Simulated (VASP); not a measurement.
# RbBr (Pm-3m) in VASP: G0W0 quasiparticle levels with LDA

Aim: the G0W0 quasiparticle levels of RbBr with LDA.

Program: VASP 6.6.1. These are calculated values, not measurements. Logs are shortened: lines on timing, memory, paths and dates and some standing lists are left out, and cuts for length are marked.

## (1) The cell of the first run

Symmetry: Pm-3m, No. 221, cubic system. The conventional cell has a = 4.124 Å, b = 4.124 Å, c = 4.124 Å, α = 90.00°, β = 90.00°, γ = 90.00°. Rb (site symmetry m-3m) has 8 Br at 3.57 Å and 6 Rb at 4.12 Å within 4.7 Å. Br (site symmetry m-3m) has 8 Rb at 3.57 Å and 6 Br at 4.12 Å within 4.7 Å.

## (2) G0W0 quasiparticle levels, LDA

POSCAR

```
RbBr
1.0
    4.1242529966      0.0000000000      0.0000000000
    0.0000000000      4.1242529966      0.0000000000
    0.0000000000      0.0000000000      4.1242529966
Rb Br
1 1
Direct
    0.0000000000      0.0000000000      0.0000000000
    0.5000000000      0.5000000000      0.5000000000
```

INCAR.step1

```
SYSTEM = RbBr
  PREC = Accurate
  ENCUT = 500
  EDIFF = 1E-8
  ISMEAR = 0
  SIGMA = 0.01
  LREAL = .False.
  LASPH = .True.
  NELM = 80
  ALGO = Normal
  LWAVE = .True.
  LCHARG = .False.
```

INCAR.step2

```
SYSTEM = RbBr
  PREC = Accurate
  ENCUT = 500
  EDIFF = 1E-8
  ISMEAR = 0
  SIGMA = 0.01
  LREAL = .False.
  LASPH = .True.
  NELM = 1
  ALGO = Exact
  LWAVE = .True.
  LCHARG = .False.
  NBANDS = 271
  LOPTICS = .True.
  ISTART = 1
```

INCAR.step3

```
SYSTEM = RbBr
  PREC = Accurate
  ENCUT = 500
  EDIFF = 1E-8
  ISMEAR = 0
  SIGMA = 0.01
  LREAL = .False.
  LASPH = .True.
  ALGO = EVGW0
  LWAVE = .False.
  LCHARG = .False.
  NELMGW = 1
  NBANDS = 271
  ENCUTGW = 140.0
  NOMEGA = 96
  PRECFOCK = Fast
  ISTART = 1
  NBANDSGW = 16
  OMEGAMAX = 30
```

KPOINTS

```
regular mesh
0
Gamma
  4 4 4
  0 0 0
```

Potentials or basis: VASP PAW LDA potentials, release 64 (Rb_sv_GW, Br_GW).

The run is started by

```console
$ cat potpaw_LDA.64/Rb_sv_GW/POTCAR potpaw_LDA.64/Br_GW/POTCAR > POTCAR
$ cp INCAR.step1 INCAR
$ mpirun -np 1 vasp_std > vasp.out
$ cp INCAR.step2 INCAR
$ mpirun -np 1 vasp_std > vasp.out
$ cp INCAR.step3 INCAR
$ mpirun -np 1 vasp_std > vasp.out
```

OUTCAR:

```text
SYSTEM = RbBr
   PREC = Accurate
   ENCUT = 500
   EDIFF = 1E-8
   ISMEAR = 0
   LREAL = .False.
   LASPH = .True.
   NELMGW = 1
   ENCUTGW = 140.0
   PRECFOCK = Fast
   ISTART = 1

 ion  position               nearest neighbor table
   1  0.000  0.000  0.000-
   2  0.500  0.500  0.500-

  LATTYP: Found a simple cubic cell.
 ALAT       =     4.1242529966

  Lattice vectors:

 A1 = (   4.1242529966,   0.0000000000,   0.0000000000)
 A2 = (   0.0000000000,   4.1242529966,   0.0000000000)
 A3 = (   0.0000000000,   0.0000000000,   4.1242529966)

Analysis of symmetry for initial positions (statically):
=====================================================================
 Subroutine PRICEL returns:
 Original cell was already a primitive cell.

 Routine SETGRP: Setting up the symmetry group for a
 simple cubic supercell.

 Subroutine GETGRP returns: Found 48 space group operations
 (whereof 48 operations were pure point group operations)
 out of a pool of 48 trial point group operations.

The static configuration has the point symmetry O_h .

Analysis of symmetry for dynamics (positions and initial velocities):
=====================================================================
 Subroutine PRICEL returns:
 Original cell was already a primitive cell.

 Routine SETGRP: Setting up the symmetry group for a
 simple cubic supercell.

 Subroutine GETGRP returns: Found 48 space group operations
 (whereof 48 operations were pure point group operations)
 out of a pool of 48 trial point group operations.

The dynamic configuration has the point symmetry O_h .

 Subroutine INISYM returns: Found 48 space group operations
 (whereof 48 operations are pure point group operations),
 and found     1 'primitive' translations

----------------------------------------------------------------------------------------

                                     Primitive cell

  volume of cell :      70.1513

  direct lattice vectors                    reciprocal lattice vectors
     4.124252997  0.000000000  0.000000000     0.242468151  0.000000000  0.000000000
     0.000000000  4.124252997  0.000000000     0.000000000  0.242468151  0.000000000
     0.000000000  0.000000000  4.124252997     0.000000000  0.000000000  0.242468151

  length of vectors
     4.124252997  4.124252997  4.124252997     0.242468151  0.242468151  0.242468151

  position of ions in fractional coordinates (direct lattice)
     0.000000000  0.000000000  0.000000000
     0.500000000  0.500000000  0.500000000

  ion indices of the primitive-cell ions
   primitive index   ion index
                 1           1
                 2           2

----------------------------------------------------------------------------------------

 KPOINTS: regular mesh

Automatic generation of k-mesh.
 Grid dimensions read from file:
 generate k-points for:    4    4    4

 Generating k-lattice:

  Cartesian coordinates                     Fractional coordinates (reciprocal lattice)
     0.060617038  0.000000000  0.000000000     0.250000000  0.000000000  0.000000000
     0.000000000  0.060617038  0.000000000     0.000000000  0.250000000  0.000000000
     0.000000000  0.000000000  0.060617038     0.000000000  0.000000000  0.250000000

  Length of vectors
     0.060617038  0.060617038  0.060617038

  Shift w.r.t. Gamma in fractional coordinates (k-lattice)
     0.000000000  0.000000000  0.000000000

 Subroutine IBZKPT returns following result:
 ===========================================

 Found     10 irreducible k-points:

 Following reciprocal coordinates:
            Coordinates               Weight
  0.000000  0.000000  0.000000      1.000000
  0.250000  0.000000  0.000000      6.000000
  0.500000  0.000000  0.000000      3.000000
  0.250000  0.250000  0.000000     12.000000
  0.500000  0.250000  0.000000     12.000000
  0.500000  0.500000  0.000000      3.000000
  0.250000  0.250000  0.250000      8.000000
  0.500000  0.250000  0.250000     12.000000
  0.500000  0.500000  0.250000      6.000000
  0.500000  0.500000  0.500000      1.000000
   k-points           NKPTS =     10   k-points in BZ     NKDIM =     64   number of bands    NBANDS=    271
   number of dos      NEDOS =    301   number of ions     NIONS =      2
   total plane-waves  NPLWV =  27000
   dimension x,y,z NGX =    30 NGY =   30 NGZ =   30
   dimension x,y,z NGXF=    60 NGYF=   60 NGZF=   60
   ions per type =               1   1
   NGX,Y,Z   is equivalent  to a cutoff of  12.09, 12.09, 12.09 a.u.
   NGXF,Y,Z  is equivalent  to a cutoff of  24.19, 24.19, 24.19 a.u.
 SYSTEM =  RbBr
   PREC   = accura    normal or accurate (medium, high low for compatibility)
   ISTART =      1    job   : 0-new  1-cont  2-samecut
   ICHARG =      0    charge: 1-file 2-atom 10-const
   ISPIN  =      1    spin polarized calculation?
   LNONCOLLINEAR =      F non collinear calculations
   LSORBIT =      F    spin-orbit coupling
   LASPH  =      T    aspherical Exc in radial PAW
   ENCUT  =  500.0 eV  36.75 Ry    6.06 a.u.   7.52  7.52  7.52*2*pi/ulx,y,z
   NELM   =     60;   NELMIN=  2; NELMDL=  0     # of ELM steps
   EDIFF  = 0.1E-07   stopping-criterion for ELM
   LREAL  =      F    real-space projection
   EDIFFG = 0.1E-06   stopping-criterion for IOM
   NSW    =      0    number of steps for IOM
   IBRION =     -1    ionic relax: 0-MD 1-quasi-New 2-CG
   NFREE  =      0    steps in history (QN), initial steepest desc. (CG)
   ISIF   =      0    stress and relaxation
   ISYM   =      3    0-nonsym 1-usesym 2-fastsym
   POTIM  = 0.5000    time-step for ionic-motion
   TEBEG  =    0.0;   TEEND  =   0.0 temperature during run
   PSTRESS=    0.0 pullay stress
   NELECT =      16.0000    total number of electrons
   NUPDOWN=      -1.0000    fix difference up-down
   EMIN   =  10.00;   EMAX   =-10.00  energy-range for DOS
   EFERMI =   0.00;   METHOD = LEGACY
   ISMEAR =     0;   SIGMA  =   0.01  broadening in eV -4-tet -1-fermi 0-gaus
   EFERMI_NEDOS =   21; number of points for ismear=-14 and -15
   IALGO  =     38    algorithm
   IMIX   =      4    mixing-type and parameters
     AMIX     =   0.40;   BMIX     =  1.00
     AMIX_MAG =   1.60;   BMIX_MAG =  1.00
  volume/ion in A,a.u.               =      35.08       236.70
  Fermi-wavevector in a.u.,A,eV,Ry     =   1.000237  1.890174 13.612272  1.000474
  Thomas-Fermi vector in A             =   2.132580
   LORBIT       =      0    0 simple, 1 ext, 2 COOP (PROOUT), +10 PAW based schemes
   GGA     = CA    functional components
   LHFCALC =     T    Hartree Fock is set to
   PRECFOCK=fast      Normal, Fast or Accurate (Low or Medium for compatibility)
   ENCUT4O =  -1.0   cutoff for four orbital integrals eV
   NKREDX  =     1    reduce k-point grid by
   NKREDY  =     1    reduce k-point grid by
   NKREDZ  =     1    reduce k-point grid by
   AEXX    =    1.0000 exact exchange contribution
   HFSCREEN=    0.0000 screening length (either q_TF or 0.3 A-1)
   HFSCREENC=   0.0000 screening length for correlation (either q_TF or 0.3 A-1)
   ENCUTFOCK=  -1.0 apply spherical cutoff to Coloumb kernel
   IVDW    =     0    specifies the selected vdW correction
   LEPSILON=     F    determine dielectric tensor
   LRPA    =     F    only Hartree local field effects (RPA)
   LRPAFORCE           =     F    calculate RPA forces
   ENCUTGW             = 140.0    cutoff for response function in eV
   ENCUTGWSOFT         = 112.0    soft cutoff for Coulomb kernel in GW response function in eV
   ENCUTLF             =  -1.0    cutoff for local field effects
   NELMGW              =     1    number of iterations in solving QP/BSE equation
   NELMHF              =     1    number of iterations in the inner HF iteration
   NKREDLFX            =     1    NKREDLFY  =   1   NKREDLFZ  =   1
 non-spin polarized calculation
 Gauss-broadening in eV      SIGMA  =   0.01
  energy-cutoff  :      500.00
  volume of cell :       70.15
 maximum number of plane-waves:      1800
  NGX = 18; NGY = 18; NGZ = 18
   NGX = 15   NGY = 15   NGZ = 15
 maximum number of plane-waves:       280
 NGX is ok and might be reduce to    18

 QP shifts <psi_nk| G(iteration)W_0 |psi_nk>: iteration 1
 for sc-GW calculations column KS-energies equals QP-energies in previous step
 and V_xc(KS)=  KS-energies - (<T + V_ion + V_H > + <T+V_H+V_ion>^1  + <V_x>^1)

 k-point   1 :       0.0000    0.0000    0.0000
  band No.  KS-energies  QP-energies   sigma(KS)   V_xc(KS)     V^pw_x(r,r')   Z            occupation Imag(sigma)

      1     -25.0985     -26.5658     -18.5860     -16.4683     -26.8588       0.6929       2.0000       1.1332
      2     -12.7982     -13.9776     -15.7923     -14.0507     -22.0982       0.6772       2.0000       1.2173
      3      -9.1397     -11.5561     -18.3026     -15.2711     -20.8262       0.7971       2.0000       0.0886
      4      -9.1397     -11.5561     -18.3026     -15.2711     -20.8262       0.7971       2.0000       0.0886
      5      -9.1397     -11.5561     -18.3026     -15.2711     -20.8262       0.7971       2.0000       0.0886
      6      -0.3059      -1.8409     -14.7685     -12.8161     -16.4099       0.7862       2.0000       0.0659
[... 8 lines left out ...]
     15      12.3985      13.7186      -7.7349      -9.3745      -3.7437       0.8051       0.0000      -0.1626
     16      12.3985      13.7186      -7.7349      -9.3745      -3.7437       0.8051       0.0000      -0.1626

 k-point   2 :       0.2500    0.0000    0.0000
  band No.  KS-energies  QP-energies   sigma(KS)   V_xc(KS)     V^pw_x(r,r')   Z            occupation Imag(sigma)

      1     -25.0876     -26.5546     -18.5979     -16.4821     -26.8683       0.6934       2.0000       1.1269
      2     -12.7947     -13.9836     -15.8068     -14.0424     -22.0714       0.6738       2.0000       1.1875
      3      -9.2190     -11.6119     -18.1763     -15.1746     -20.7268       0.7972       2.0000       0.0951
      4      -9.1143     -11.5329     -18.3408     -15.3116     -20.8548       0.7984       2.0000       0.0847
      5      -9.1143     -11.5329     -18.3408     -15.3116     -20.8548       0.7984       2.0000       0.0847
      6      -1.2672      -2.8131     -13.6216     -11.6403     -15.3315       0.7802       2.0000       0.0775
[... 8 lines left out ...]
     15      10.0950      11.1922      -6.7661      -8.1158      -3.0234       0.8129       0.0000      -0.1132
     16      12.0973      13.2939      -7.7235      -9.2260      -3.5904       0.7964       0.0000      -0.1887

 k-point   3 :       0.5000    0.0000    0.0000
  band No.  KS-energies  QP-energies   sigma(KS)   V_xc(KS)     V^pw_x(r,r')   Z            occupation Imag(sigma)

      1     -25.0766     -26.5443     -18.6099     -16.4962     -26.8779       0.6943       2.0000       1.1205
      2     -12.7943     -13.9916     -15.8170     -14.0281     -22.0367       0.6693       2.0000       1.1564
      3      -9.2855     -11.6475     -18.0805     -15.1118     -20.6621       0.7956       2.0000       0.1019
      4      -9.0885     -11.5101     -18.3799     -15.3531     -20.8837       0.8001       2.0000       0.0806
      5      -9.0885     -11.5101     -18.3799     -15.3531     -20.8837       0.8001       2.0000       0.0806
      6      -1.9531      -3.5573     -13.1643     -11.0931     -15.0467       0.7745       2.0000       0.0942
[... 114 lines left out ...]
      1     -25.0471     -26.5262     -18.6495     -16.5316     -26.9028       0.6984       2.0000       1.1125
      2     -12.5510     -13.7143     -16.0246     -14.2978     -22.2259       0.6737       2.0000       1.1376
      3      -9.4266     -11.8397     -17.9261     -14.8783     -20.4882       0.7917       2.0000       0.0984
      4      -9.4266     -11.8397     -17.9261     -14.8783     -20.4882       0.7917       2.0000       0.0984
      5      -9.2207     -11.6436     -18.2059     -15.1730     -20.7225       0.7989       2.0000       0.0825
      6      -1.3826      -2.9982     -13.9273     -11.8532     -15.7688       0.7789       2.0000       0.0826
[... 8 lines left out ...]
     15      11.6363      13.3424      -8.4135     -10.5372      -4.2950       0.8034       0.0000      -0.1540
     16      11.8591      13.7529      -9.0815     -11.4552      -4.9540       0.7978       0.0000      -0.1539

 k-point  10 :       0.5000    0.5000    0.5000
  band No.  KS-energies  QP-energies   sigma(KS)   V_xc(KS)     V^pw_x(r,r')   Z            occupation Imag(sigma)

      1     -25.0376     -26.5182     -18.6621     -16.5428     -26.9107       0.6986       2.0000       1.1090
      2     -12.4961     -13.6510     -16.0809     -14.3570     -22.2572       0.6699       2.0000       1.1215
      3      -9.3802     -11.7966     -18.0064     -14.9649     -20.5418       0.7945       2.0000       0.0864
      4      -9.3802     -11.7966     -18.0064     -14.9649     -20.5418       0.7945       2.0000       0.0864
      5      -9.3802     -11.7966     -18.0064     -14.9649     -20.5418       0.7945       2.0000       0.0864
      6      -1.5377      -3.1509     -13.6355     -11.5565     -15.4930       0.7759       2.0000       0.0862
[... 8 lines left out ...]
     15      11.9581      13.8759      -9.1686     -11.5723      -5.0275       0.7978       0.0000      -0.1590
     16      11.9581      13.8759      -9.1686     -11.5723      -5.0275       0.7978       0.0000      -0.1590
```

It took 10 min on 1 thread of Intel Xeon 8259CL, shared host; peak memory 1.1 GiB.

Results:

| Item | Value |
| --- | --- |
| Quasiparticle gap | 6.29 eV |
| Least direct quasiparticle gap | 6.45 eV |
| Band gap of the starting levels on the mesh | 3.69 eV |
| Least direct gap of the starting levels on the mesh | 3.84 eV |

Caveat: the k points lie up to 0.38 Å⁻¹ apart; bands, screening cutoff and mesh are small and nothing is extrapolated, so the quasiparticle values aren't converged.
